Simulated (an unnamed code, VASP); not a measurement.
# TiBH in VASP and in the unnamed code

File INCAR:

```
SYSTEM = TiBH
PREC = Accurate
ENCUT = 600
EDIFF = 1E-6
ISMEAR = 0
SIGMA = 0.1
LREAL = .False.
LASPH = .True.
NELM = 60
ALGO = Fast
ISIF = 3
LWAVE = .False.
LCHARG = .False.
GGA = PE
IBRION = 2
NSW = 90
EDIFFG = -0.04
```

KPOINTS

```
Automatic mesh
0
Gamma
  6 6 4
  0 0 0
```

The input POSCAR:

```
TiBH
1.0
    3.4026812800      0.0000000000      0.0000000000
   -1.7013406400      2.9468084300      0.0000000000
    0.0000000000      0.0000000000      4.9359889800
Ti B H
2 2 2
Direct
    0.0000000000      0.0000000000      0.7422958700
    0.0000000000      0.0000000000      0.2577041300
    0.3333333300      0.6666666700      0.0000000000
    0.6666666700      0.3333333300      0.0000000000
    0.3333333300      0.6666666700      0.5000000000
    0.6666666700      0.3333333300      0.5000000000
```

Input for the unnamed code:

```yaml
crystal:
  lattice:
    - [3.40268128, 0.0, 0.0]
    - [-1.70134064, 2.94680843, 0.0]
    - [0.0, 0.0, 4.93598898]
  atoms:
    - { symbol: Ti, position: [0.0, 0.0, 0.74229587] }
    - { symbol: Ti, position: [0.0, 0.0, 0.25770413] }
    - { symbol: B, position: [0.33333333, 0.66666667, 0.0] }
    - { symbol: B, position: [0.66666667, 0.33333333, 0.0] }
    - { symbol: H, position: [0.33333333, 0.66666667, 0.5] }
    - { symbol: H, position: [0.66666667, 0.33333333, 0.5] }
basis:
  ecutwfc: 420
kpoints:
  mp_grid: { grid: [6, 6, 4] }
hamiltonian:
  xc: pbe
scf:
  occupations: { method: gaussian, width: 0.1 }
  lower_state_search: "off"
output:
  forces: true
  stress: true
  eigenvalues: true
relax:
  adjacent_minimum: "off"
  f_tol: 0.04
  max_steps: 70
  cell: { stress_tol: 0.4 }
```

Alike in both runs: task relaxation of cell and atoms; functional PBE; k mesh 6 × 6 × 4; occupations gaussian, width 0.1 eV; no spin polarisation.

```csv
,VASP,unnamed code
version,VASP 6.6.1,unnamed code
potentials or method,"VASP PAW PBE potentials, release 64 (Ti_sv, B, H)","scalar-relativistic, plane waves, PAW"
plane-wave cutoff (eV),600,420
valence electrons in the cell,32,32
```

```tsv
	VASP	unnamed code	unnamed code less VASP
gap on the k mesh at the Fermi level, each at its own relaxed structure (eV)	none	none	-
relaxed volume (Å³/atom)	7.84	7.81	-0.023
relaxed length of the cell vector where the two differ most in proportion (Å)	3.053	3.048	-0.0049
```

A gap of «none» marks a metal or a gap that the smearing closes.

Run times:

- unnamed code: 15 s of wall time on 1 thread of an Arm Neoverse V1, started by `dft run input.yaml --threads 1 --pin off --max-ram 2048MiB --backend cpu --events-out ev --progress --plain --runs-dir out`.

Each time is that of a single run on a shared host, so it is rough. The unnamed code's time covers its whole relaxation, of 9 steps. The unnamed code was a development build.
